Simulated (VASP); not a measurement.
# HfTeS in VASP: single point with HSE06

Aim: the single point of HfTeS with HSE06.

Program: VASP 6.6.1. These are calculated values, not measurements. Logs are shortened: lines on timing, memory, paths and dates and some standing lists are left out, and cuts for length are marked.

**1. The cell of the first run**

The cell holds a slab with vacuum, 3 atoms: a = 3.725 Å, b = 3.725 Å, c = 31.420 Å, α = 90.00°, β = 90.00°, γ = 120.00°.

**2. Single point, HSE06**

Input file POSCAR:

```
HfTeS
1.0
    3.7245476747      0.0000000000      0.0000000000
   -1.8622738373      3.2255529039      0.0000000000
    0.0000000000      0.0000000000     31.4195470384
Hf S Te
1 1 1
Direct
    0.3333333333      0.6666666667      0.2924515656
    0.6666666667      0.3333333333      0.3367192053
    0.6666666667      0.3333333333      0.2301668882
```

Input file INCAR.step1:

```
  PREC = Accurate
  ENCUT = 400
  EDIFF = 1E-5
  ISMEAR = -1
  SIGMA = 0.02
  LREAL = F
  LASPH = T
  NELM = 120
  ALGO = Normal
  ISIF = 2
  LWAVE = T
  LCHARG = F
  LDIPOL = T
  IDIPOL = 3
  DIPOL = 0.5 0.5 0.286
  GGA = PE
  NBANDS = 18
  GGA_COMPAT = F
  NELMDL = -8
```

Input file INCAR.step2:

```
  PREC = Accurate
  ENCUT = 400
  EDIFF = 1E-6
  ISMEAR = -1
  SIGMA = 0.02
  LREAL = F
  LASPH = T
  NELM = 120
  ALGO = Normal
  ISIF = 2
  LWAVE = F
  LCHARG = F
  LDIPOL = T
  IDIPOL = 3
  DIPOL = 0.5 0.5 0.286
  GGA = PE
  LHFCALC = T
  HFSCREEN = 0.2079
  PRECFOCK = Normal
  ISTART = 1
  NBANDS = 18
  GGA_COMPAT = F
```

Input file KPOINTS:

```
regular mesh
0
Gamma
  6 6 1
```

Potentials or basis: VASP PAW PBE potentials, release 64 (Hf_pv, S, Te).

Launch:

```sh
$ cat potpaw_PBE.64/Hf_pv/POTCAR potpaw_PBE.64/S/POTCAR potpaw_PBE.64/Te/POTCAR > POTCAR
$ cp INCAR.step1 INCAR
$ mpirun -np 1 vasp_std > vasp.out
$ cp INCAR.step2 INCAR
$ mpirun -np 1 vasp_std > vasp.out
```

OUTCAR:

```text
PREC = Accurate
   ENCUT = 400
   EDIFF = 1E-6
   ISMEAR = -1
   LREAL = F
   LASPH = T
   NELM = 120
   ISIF = 2
   GGA = PE
   LHFCALC = T
   HFSCREEN = 0.2079
   PRECFOCK = Normal
   ISTART = 1

 ion  position               nearest neighbor table
   1  0.333  0.667  0.292-   2 2.56   2 2.56   2 2.56   3 2.91   3 2.91   3 2.91
   2  0.667  0.333  0.337-   1 2.56   1 2.56   1 2.56
   3  0.667  0.333  0.230-   1 2.91   1 2.91   1 2.91

  LATTYP: Found a hexagonal cell.
 ALAT       =     3.7245476747
 C/A-ratio  =     8.4358020846

  Lattice vectors:

 A1 = (   3.7245476747,   0.0000000000,   0.0000000000)
 A2 = (  -1.8622738373,   3.2255529039,   0.0000000000)
 A3 = (   0.0000000000,   0.0000000000,  31.4195470384)

Analysis of symmetry for initial positions (statically):
=====================================================================
 Subroutine PRICEL returns:
 Original cell was already a primitive cell.

 Routine SETGRP: Setting up the symmetry group for a
 hexagonal supercell.

 Subroutine GETGRP returns: Found  6 space group operations
 (whereof  6 operations were pure point group operations)
 out of a pool of 24 trial point group operations.

The static configuration has the point symmetry C_3v.

Analysis of symmetry for dynamics (positions and initial velocities):
=====================================================================
 Subroutine PRICEL returns:
 Original cell was already a primitive cell.

 Routine SETGRP: Setting up the symmetry group for a
 hexagonal supercell.

 Subroutine GETGRP returns: Found  6 space group operations
 (whereof  6 operations were pure point group operations)
 out of a pool of 24 trial point group operations.

The dynamic configuration has the point symmetry C_3v.

 Subroutine INISYM returns: Found  6 space group operations
 (whereof  6 operations are pure point group operations),
 and found     1 'primitive' translations

----------------------------------------------------------------------------------------

                                     Primitive cell

  volume of cell :     377.4658
[... 78 lines left out ...]
   NFREE  =      0    steps in history (QN), initial steepest desc. (CG)
   ISIF   =      2    stress and relaxation
   ISYM   =      3    0-nonsym 1-usesym 2-fastsym
   POTIM  = 0.5000    time-step for ionic-motion
   TEBEG  =    0.0;   TEEND  =   0.0 temperature during run
   PSTRESS=    0.0 pullay stress
   NELECT =      22.0000    total number of electrons
   NUPDOWN=      -1.0000    fix difference up-down
   EMIN   =  10.00;   EMAX   =-10.00  energy-range for DOS
   EFERMI =   0.00;   METHOD = LEGACY
   ISMEAR =    -1;   SIGMA  =   0.02  broadening in eV -4-tet -1-fermi 0-gaus
   EFERMI_NEDOS =   21; number of points for ismear=-14 and -15
   IALGO  =     38    algorithm
   IMIX   =      1    mixing-type and parameters
     AMIX     =   0.40;   BMIX     =  1.00
     AMIX_MAG =   1.60;   BMIX_MAG =  1.00
  volume/ion in A,a.u.               =     125.82       849.09
  Fermi-wavevector in a.u.,A,eV,Ry     =   0.634731  1.199468  5.481566  0.402884
  Thomas-Fermi vector in A             =   1.698826
   LORBIT       =      0    0 simple, 1 ext, 2 COOP (PROOUT), +10 PAW based schemes
   GGA     = PE    functional components
   LHFCALC =     T    Hartree Fock is set to
   PRECFOCK=normal    Normal, Fast or Accurate (Low or Medium for compatibility)
   ENCUT4O =  -1.0   cutoff for four orbital integrals eV
   NKREDX  =     1    reduce k-point grid by
   NKREDY  =     1    reduce k-point grid by
   NKREDZ  =     1    reduce k-point grid by
   AEXX    =    0.2500 exact exchange contribution
   HFSCREEN=    0.2079 screening length (either q_TF or 0.3 A-1)
   HFSCREENC=   0.2079 screening length for correlation (either q_TF or 0.3 A-1)
   ENCUTFOCK=  -1.0 apply spherical cutoff to Coloumb kernel
   IVDW    =     0    specifies the selected vdW correction
   LEPSILON=     F    determine dielectric tensor
   LRPA    =     F    only Hartree local field effects (RPA)
 non-spin polarized calculation
  energy-cutoff  :      400.00
  volume of cell :      377.47
 maximum number of plane-waves:      6924
  NGX = 20; NGY = 20; NGZ =160

 number of electron      22.0000002 magnetization

 dipolmoment           0.000000      0.000000     -0.004115 electrons x Angstroem

 Free energy of the ion-electron system (eV)
  ---------------------------------------------------
  ext. energy  EPLUGINS =         0.00000000
  ---------------------------------------------------
  free energy    TOTEN  =       -24.01246147 eV

  energy without entropy =      -24.01246147  energy(sigma->0) =      -24.01246147

 E-fermi :  -3.3710     XC(G=0):  -1.9165

 val. band max:       -3.7550924722   @ k =   0.0000   0.0000   0.0000
 cond. band min:      -2.9785144540   @ k =   0.5000   0.0000   0.0000
 fundamental gap:      0.7765780182
 Fermi energy:        -3.3709671703

 k-point     1 :       0.0000    0.0000    0.0000
  band No.  band energies     occupation
      1     -37.1051      2.00000
      2     -37.1051      2.00000
      3     -37.0787      2.00000
      4     -18.4869      2.00000
      5     -15.8848      2.00000
      6      -9.0402      2.00000
[... 124 lines left out ...]
      5     -14.3845      2.00000
      6      -8.5659      2.00000
[... 10 lines left out ...]
     17       2.6336      0.00000
     18       3.2611      0.00000

------------------------ aborting loop because EDIFF is reached ----------------------------------------

 vacuum level on the upper side and lower side of the slab       (xc-potential included)        -0.029         0.032

  FORCE on cell =-STRESS in cart. coord.  units (eV):
  Direction    XX          YY          ZZ          XY          YZ          ZX
  --------------------------------------------------------------------------------------
  -------------------------------------------------------------------------------------
  Total       -0.5013642     -0.5013642     -0.4775259     -0.0000000      0.0000000      0.0000000
  in kB       -2.1280717     -2.1280717     -2.0268884     -0.0000000      0.0000000      0.0000000
  external PRESSURE =      -2.0943440 kB  Pullay stress =       0.0000000 kB

 VOLUME and BASIS-vectors are now :
 -----------------------------------------------------------------------------
  energy-cutoff  :      400.00
  volume of cell :      377.47
      direct lattice vectors                 reciprocal lattice vectors
     3.724547675  0.000000000  0.000000000     0.268488978  0.155012184  0.000000000
    -1.862273837  3.225552904  0.000000000     0.000000000  0.310024368  0.000000000
     0.000000000  0.000000000 31.419547038     0.000000000  0.000000000  0.031827321

 POSITION                                       TOTAL-FORCE (eV/Angst)
 -----------------------------------------------------------------------------------
     -0.00000      2.15037      9.18870        -0.000000      0.000000      0.014390
      1.86227      1.07518     10.57956         0.000000     -0.000000     -0.139010
      1.86227      1.07518      7.23174        -0.000000      0.000000      0.124621
 -----------------------------------------------------------------------------------
    total drift:                               -0.000001      0.000000      0.000050

  FREE ENERGIE OF THE ION-ELECTRON SYSTEM (eV)
  ---------------------------------------------------
  free  energy   TOTEN  =       -24.0124614669 eV

  energy  without entropy=      -24.0124614665  energy(sigma->0) =      -24.01246147

 vacuum level on the upper side and lower side of the slab         2.074         2.136
```

OSZICAR.step1:

```text
N       E                     dE             d eps       ncg     rms          rms(c)
DAV:   1     0.951370441023E+02    0.95137E+02   -0.78587E+03   316   0.686E+02
DAV:   2    -0.939077653015E+01   -0.10453E+03   -0.10173E+03   332   0.146E+02
DAV:   3    -0.214274155227E+02   -0.12037E+02   -0.11994E+02   366   0.490E+01
[... 14 lines left out ...]
DAV:  18    -0.202880762145E+02   -0.12017E-03   -0.19166E-05   294   0.140E-02    0.527E-03
DAV:  19    -0.202881518195E+02   -0.75605E-04   -0.11742E-05   266   0.101E-02    0.528E-03
DAV:  20    -0.202882026826E+02   -0.50863E-04   -0.23167E-06   256   0.520E-03    0.197E-03
DAV:  21    -0.202882325686E+02   -0.29886E-04   -0.61135E-07   234   0.278E-03    0.123E-03
DAV:  22    -0.202882381527E+02   -0.55840E-05   -0.81085E-08   220   0.105E-03
   1 F= -.20288238E+02 E0= -.20288214E+02  d E =-.489113E-04
```

It took 66 min on 1 thread of Intel Xeon 8259CL, shared host; peak memory 0.51 GiB.

Results:

| Property | Result |
| --- | --- |
| Free energy | -24.0125 eV |
| Largest force | 0.139 eV/Å |
| Band gap on the k mesh | 0.78 eV (least direct gap 1.42 eV) |

Forces in eV/Å, atoms in the order of the input:
```
Hf   0.000  0.000  0.014
S    0.000  0.000 -0.139
Te   0.000  0.000  0.125
```

Caveat: the PAW data sets were made with another functional, which shifts forces and pressure a little; spin-orbit coupling is left out, which moves the levels of the heavy elements.
